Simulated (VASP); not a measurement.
Input of a VASP 6.6.1 run:

Contents of INCAR:

```
SYSTEM = CdTe
ALGO = Normal
DIPOL = 0.5 0.5 0.500
EDIFF = 1E-6
ENCUT = 400
GGA = PE
GGA_COMPAT = .False.
IDIPOL = 3
ISIF = 2
ISMEAR = 0
IVDW = 12
LASPH = .True.
LCHARG = .True.
LDIPOL = .True.
LELF = .True.
LREAL = .False.
LVACPOTAV = .True.
LVHAR = .True.
LWAVE = .False.
NBANDS = 16
NELM = 120
NELMDL = -8
PREC = Accurate
SIGMA = 0.02
```

Contents of KPOINTS:

```
k-points
0
Gamma
  9 9 1
  0 0 0
```

POSCAR

```
CdTe
1.0
    4.3290000000      0.0000000000      0.0000000000
   -2.1645000000      3.7490239730      0.0000000000
    0.0000000000      0.0000000000     28.0000000000
Cd Te
1 1
Direct
    0.3333333333      0.6666666667      0.5000000000
    0.6666666667      0.3333333333      0.5000000000
```

Potentials or basis: VASP PAW PBE potentials, release 64 (Cd, Te).

The run is started by

```bash
$ cat potpaw_PBE.64/Cd/POTCAR potpaw_PBE.64/Te/POTCAR > POTCAR
$ mpirun -np 1 vasp_std > vasp.out
```

(1) Estimate the band gap on the k mesh.

(2) Estimate the dispersion energy per atom.

## Answers

(1) 1.85 eV.

(2) -0.185 eV.

Caveat: spin-orbit coupling is left out, which moves the levels of the heavy elements.

The PBE+D3(BJ) single point behind this (2 atoms in its input) took 1.8 min of wall time on one MPI rank of Intel Xeon 8481C. The host was shared with other jobs.
